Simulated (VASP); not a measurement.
# GeW (Fm-3m) in VASP: a series of runs

The runs below take GeW through vibrations by perturbation theory, elastic constants, with PBEsol.

All numbers are computed with VASP 6.6.1; they aren't measurements. Logs are shortened: lines on timing, memory, paths and dates and some standing lists are left out, and cuts for length are marked.

**1. The cell of the first run**

Symmetry: Fm-3m, No. 225, cubic system. The conventional cell has a = 5.155 Å, b = 5.155 Å, c = 5.155 Å, α = 90.00°, β = 90.00°, γ = 90.00°. Within 3.4 Å of Ge (site symmetry m-3m) lie 6 W at 2.58 Å. W (site symmetry m-3m) has 6 Ge at 2.58 Å within 3.4 Å.

**2. Vibrations by perturbation theory, PBEsol**

INCAR

```
  PREC = Accurate
  ENCUT = 520
  EDIFF = 1E-8
  ISMEAR = -1
  SIGMA = 0.05
  LREAL = F
  LASPH = T
  NELM = 100
  ALGO = Normal
  ISIF = 2
  LWAVE = F
  LCHARG = F
  GGA = PS
  IBRION = 8
  NSW = 1
```

KPOINTS

```
regular mesh
0
Gamma
  7 7 7
```

POSCAR

```
GeW
1.0
    0.0000000000      2.5776100000      2.5776100000
    2.5776100000      0.0000000000      2.5776100000
    2.5776100000      2.5776100000      0.0000000000
Ge W
1 1
Direct
    0.5000000000      0.5000000000      0.5000000000
    0.0000000000      0.0000000000      0.0000000000
```

Potentials or basis: VASP PAW PBE potentials, release 64 (Ge_d, W_sv).

On the command line:

```
cat potpaw_PBE.64/Ge_d/POTCAR potpaw_PBE.64/W_sv/POTCAR > POTCAR
mpirun -np 1 vasp_std > vasp.out
```

OUTCAR:

```text
PREC = Accurate
   ENCUT = 520
   EDIFF = 1E-8
   ISMEAR = -1
   LREAL = F
   LASPH = T
   NELM = 100
   ISIF = 2
   GGA = PS
   IBRION = 8
   NSW = 1

 ion  position               nearest neighbor table
   1  0.500  0.500  0.500-   2 2.58   2 2.58   2 2.58   2 2.58   2 2.58   2 2.58
   2  0.000  0.000  0.000-   1 2.58   1 2.58   1 2.58   1 2.58   1 2.58   1 2.58

  LATTYP: Found a face centered cubic cell.
 ALAT       =     5.1552200000

  Lattice vectors:

 A1 = (   0.0000000000,   2.5776100000,   2.5776100000)
 A2 = (   2.5776100000,   0.0000000000,   2.5776100000)
 A3 = (   2.5776100000,   2.5776100000,   0.0000000000)

Analysis of symmetry for initial positions (statically):
=====================================================================
 Subroutine PRICEL returns:
 Original cell was already a primitive cell.

 Routine SETGRP: Setting up the symmetry group for a
 face centered cubic supercell.

 Subroutine GETGRP returns: Found 48 space group operations
 (whereof 48 operations were pure point group operations)
 out of a pool of 48 trial point group operations.

The static configuration has the point symmetry O_h .

Analysis of symmetry for dynamics (positions and initial velocities):
=====================================================================
 Subroutine PRICEL returns:
 Original cell was already a primitive cell.

 Routine SETGRP: Setting up the symmetry group for a
 face centered cubic supercell.

 Subroutine GETGRP returns: Found 48 space group operations
 (whereof 48 operations were pure point group operations)
 out of a pool of 48 trial point group operations.

The dynamic configuration has the point symmetry O_h .

 Subroutine INISYM returns: Found 48 space group operations
 (whereof 48 operations are pure point group operations),
 and found     1 'primitive' translations

----------------------------------------------------------------------------------------

                                     Primitive cell

  volume of cell :      34.2517

  direct lattice vectors                    reciprocal lattice vectors
     0.000000000  2.577610000  2.577610000    -0.193978143  0.193978143  0.193978143
     2.577610000  0.000000000  2.577610000     0.193978143 -0.193978143  0.193978143
     2.577610000  2.577610000  0.000000000     0.193978143  0.193978143 -0.193978143

  length of vectors
     3.645291021  3.645291021  3.645291021     0.335979998  0.335979998  0.335979998

  position of ions in fractional coordinates (direct lattice)
     0.500000000  0.500000000  0.500000000
     0.000000000  0.000000000  0.000000000

  ion indices of the primitive-cell ions
   primitive index   ion index
                 1           1
                 2           2

----------------------------------------------------------------------------------------

 KPOINTS: regular mesh

Automatic generation of k-mesh.
 Grid dimensions read from file:
 generate k-points for:    7    7    7

 Generating k-lattice:

  Cartesian coordinates                     Fractional coordinates (reciprocal lattice)
    -0.027711163  0.027711163  0.027711163     0.142857143  0.000000000  0.000000000
     0.027711163 -0.027711163  0.027711163     0.000000000  0.142857143  0.000000000
     0.027711163  0.027711163 -0.027711163     0.000000000  0.000000000  0.142857143

  Length of vectors
     0.047997143  0.047997143  0.047997143

  Shift w.r.t. Gamma in fractional coordinates (k-lattice)
[... 65 lines left out ...]
   IMIX   =      4    mixing-type and parameters
     AMIX     =   0.40;   BMIX     =  1.00
     AMIX_MAG =   1.60;   BMIX_MAG =  1.00
  volume/ion in A,a.u.               =      17.13       115.57
  Fermi-wavevector in a.u.,A,eV,Ry     =   1.530736  2.892672 31.880529  2.343153
  Thomas-Fermi vector in A             =   2.638178
   LORBIT       =      0    0 simple, 1 ext, 2 COOP (PROOUT), +10 PAW based schemes
   GGA     = PS    functional components
   LHFCALC =     F    Hartree Fock is set to
   AEXX    =    0.0000 exact exchange contribution
   IVDW    =     0    specifies the selected vdW correction
   LEPSILON=     F    determine dielectric tensor
   LRPA    =     F    only Hartree local field effects (RPA)
 non-spin polarized calculation
  energy-cutoff  :      520.00
  volume of cell :       34.25
 maximum number of plane-waves:       941
   NGX = 13   NGY = 13   NGZ = 13

--------------------------------------- Ionic step        1  -------------------------------------------

 number of electron      27.9999991 magnetization

 Free energy of the ion-electron system (eV)
  ---------------------------------------------------
  ext. energy  EPLUGINS =         0.00000000
  ---------------------------------------------------
  free energy    TOTEN  =       -17.06461784 eV

  energy without entropy =      -17.04359680  energy(sigma->0) =      -17.05410732

 E-fermi :   8.9190     XC(G=0): -12.5586

 val. band max:        8.9166170272   @ k =  -0.2857   0.2857   0.0000
 cond. band min:       8.9535055702   @ k =   0.4286   0.4286   0.0000
 fundamental gap:      0.0368885430
 Fermi energy:         8.9189558273

 k-point     1 :       0.0000    0.0000    0.0000
  band No.  band energies     occupation
      1     -65.5613      2.00000
      2     -29.7414      2.00000
      3     -29.7414      2.00000
      4     -29.7414      2.00000
      5     -15.4712      2.00000
      6     -15.4712      2.00000
[... 409 lines left out ...]
     17      10.7072      0.00000
     18      12.4140      0.00000

------------------------ aborting loop because EDIFF is reached ----------------------------------------

  FORCE on cell =-STRESS in cart. coord.  units (eV):
  Direction    XX          YY          ZZ          XY          YZ          ZX
  --------------------------------------------------------------------------------------
  -------------------------------------------------------------------------------------
  Total       -1.2162676     -1.2162676     -1.2162676      0.0000000      0.0000000      0.0000000
  in kB      -56.8929029    -56.8929029    -56.8929029      0.0000000      0.0000000      0.0000000
  external PRESSURE =     -56.8929029 kB  Pullay stress =       0.0000000 kB

 VOLUME and BASIS-vectors are now :
 -----------------------------------------------------------------------------
  energy-cutoff  :      520.00
  volume of cell :       34.25
      direct lattice vectors                 reciprocal lattice vectors
     0.000000000  2.577610000  2.577610000    -0.193978143  0.193978143  0.193978143
     2.577610000  0.000000000  2.577610000     0.193978143 -0.193978143  0.193978143
     2.577610000  2.577610000  0.000000000     0.193978143  0.193978143 -0.193978143

 POSITION                                       TOTAL-FORCE (eV/Angst)
 -----------------------------------------------------------------------------------
      2.57761      2.57761      2.57761        -0.000000     -0.000000     -0.000000
      0.00000      0.00000      0.00000         0.000000      0.000000      0.000000
 -----------------------------------------------------------------------------------
    total drift:                                0.000000      0.000000      0.000000

  FREE ENERGIE OF THE ION-ELECTRON SYSTEM (eV)
  ---------------------------------------------------
  free  energy   TOTEN  =       -17.0646178378 eV

  energy  without entropy=      -17.0435967959  energy(sigma->0) =      -17.05410732

[... ionic steps 2 to 3 ...]

--------------------------------------- Ionic step        4  -------------------------------------------

------------------------ aborting loop because EDIFF is reached ----------------------------------------

[... ionic steps 5 to 6 ...]

--------------------------------------- Ionic step        7  -------------------------------------------

 Free energy of the ion-electron system (eV)
  ---------------------------------------------------
  ---------------------------------------------------
  free energy    TOTEN  =        -0.30150691 eV

  energy without entropy =       -0.30150691

------------------------ aborting loop because EDIFF is reached ----------------------------------------

 INTERNAL STRAIN TENSOR  FOR ION    2  DIRECTION 1   (eV/Angst):
 -----------------------------------------------------------------------------
     0.00761  0.00000 -0.00000
    -0.00000 -0.00168  0.00000
    -0.00000  0.00000 -0.00168

 INTERNAL STRAIN TENSOR FOR ION    2 for displacements in x,y,z  (eV/Angst):
          X           Y           Z          XY          YZ          ZX
  --------------------------------------------------------------------------------
  x     0.00000     0.00000     0.00000     0.00000     0.00000     0.00000
  y     0.00000     0.00000     0.00000     0.00000     0.00000     0.00000
  z     0.00000     0.00000     0.00000     0.00000     0.00000     0.00000

 SECOND DERIVATIVES (NOT SYMMETRIZED)
 ------------------------------------
               1X          1Y          1Z          2X          2Y          2Z
  1X    -8.677675    0.000000    0.000000    8.677675    0.000000    0.000000
  1Y     0.000000   -8.677675    0.000000    0.000000    8.677675    0.000000
  1Z     0.000000    0.000000   -8.677675    0.000000    0.000000    8.677675
  2X     8.726011    0.000000    0.000000   -8.726011    0.000000    0.000000
  2Y     0.000000    8.726011    0.000000    0.000000   -8.726011    0.000000
  2Z     0.000000    0.000000    8.726011    0.000000    0.000000   -8.726011

 Eigenvectors and eigenvalues of the dynamical matrix
 ----------------------------------------------------

   1 f  =    6.388144 THz    40.137895 2PiTHz  213.085562 cm-1    26.419231 meV
             X         Y         Z           dx          dy          dz
      2.577610  2.577610  2.577610     0.000000    0.846018    0.000000
      0.000000  0.000000  0.000000     0.000000   -0.533154    0.000000
[... 21 lines left out ...]
   6 f/i=    0.008003 THz     0.050282 2PiTHz    0.266937 cm-1     0.033096 meV
             X         Y         Z           dx          dy          dz
      2.577610  2.577610  2.577610     0.000000    0.000000   -0.533154
      0.000000  0.000000  0.000000     0.000000    0.000000   -0.846018

--------------------------------------------------------------------------------------------------------

 ELASTIC MODULI CONTR FROM IONIC RELAXATION (kBar)
 Direction    XX          YY          ZZ          XY          YZ          ZX
 --------------------------------------------------------------------------------
 XX           0.0000      0.0000      0.0000      0.0000      0.0000      0.0000
 YY           0.0000      0.0000      0.0000      0.0000      0.0000      0.0000
 ZZ           0.0000      0.0000      0.0000      0.0000      0.0000      0.0000
 XY           0.0000      0.0000      0.0000      0.0000      0.0000      0.0000
 YZ           0.0000      0.0000      0.0000      0.0000      0.0000      0.0000
 ZX           0.0000      0.0000      0.0000      0.0000      0.0000      0.0000
 --------------------------------------------------------------------------------
```

Run time: 1.7 min. Hardware: 1 thread of Intel Xeon Platinum 8259CL at 2.50GHz (Skylake/Cascade Lake), shared host; peak memory 0.22 GiB.

Results:

| Property | Result |
| --- | --- |
| Highest phonon frequency at Γ | 213 cm⁻¹ |

Phonon frequencies in cm⁻¹ (negative: imaginary):
```csv
q point,frequencies
"(0.000, 0.000, 0.000)",0 0 0 213 213 213
```

Caveat: the cell stands under pressure or tension, which shifts response properties; the PAW data sets were made with another functional, which shifts forces and pressure a little; spin-orbit coupling is left out, which moves the levels of the heavy elements.

**3. Elastic constants, PBEsol**

INCAR

```
SYSTEM = GeW
ALGO = Normal
EDIFF = 1E-8
ENCUT = 600
GGA = PS
IBRION = 6
ISIF = 3
ISMEAR = -1
LASPH = .True.
LCHARG = .False.
LREAL = .False.
LWAVE = .False.
NBANDS = 21
NELM = 100
NFREE = 2
NSW = 1
POTIM = 0.015
PREC = Accurate
SIGMA = 0.05
```

KPOINTS

```
k-points
0
Gamma
  7 7 7
  0 0 0
```

POSCAR is that of step 2.

Potentials or basis: VASP PAW PBE potentials, release 64 (Ge_d, W_sv).

On the command line:

```
cat potpaw_PBE.64/Ge_d/POTCAR potpaw_PBE.64/W_sv/POTCAR > POTCAR
mpirun -np 1 vasp_std > vasp.out
```

It took 16 min on 1 thread of Intel Xeon Platinum 8259CL at 2.50GHz (Skylake/Cascade Lake), shared host; peak memory 0.29 GiB.

It converged, with:

```
Elastic constants C11, C12, C44 : 314, 87, 5 GPa
Voigt bulk modulus              : 163 GPa
Highest phonon frequency at Γ   : 213 cm⁻¹
```

Phonon frequencies in cm⁻¹ (negative: imaginary):
```
              q point        frequencies
(0.000, 0.000, 0.000)  0 0 0 213 213 213
```

Elastic tensor in Voigt notation (GPa, in the Cartesian axes of the cell as first typed):
```
314  87  87   0   0   0
 87 314  87   0   0   0
 87  87 314   0   0   0
  0   0   0   5   0   0
  0   0   0   0   5   0
  0   0   0   0   0   5
```

Clamped-ion elastic tensor (GPa):
```
314  87  87   0   0   0
 87 314  87   0   0   0
 87  87 314   0   0   0
  0   0   0   5   0   0
  0   0   0   0   5   0
  0   0   0   0   0   5
```

On the elastic constants: the cell is under a tension of 5.7 GPa (a pressure of −5.7 GPa), the mean of the first three numbers on OUTCAR's first "in kB" line. That line isn't among those quoted here. With IBRION = 6, VASP's tables follow a convention in which the nine constants of the upper-left block (C11, C12, …, C33) lack the cell's pressure, while stability, moduli and sound speeds follow from the slopes of stress against strain, which include it. So 5.7 GPa was taken from those nine, and the others, such as C44, are unchanged. That makes C11 314 GPa in place of 320, and the Voigt bulk modulus 163 GPa in place of 168.

Caveat: the cell is under stress, which shifts elastic constants; the PAW data sets were made with another functional, which shifts forces and pressure a little; spin-orbit coupling is left out, which moves the levels of the heavy elements.
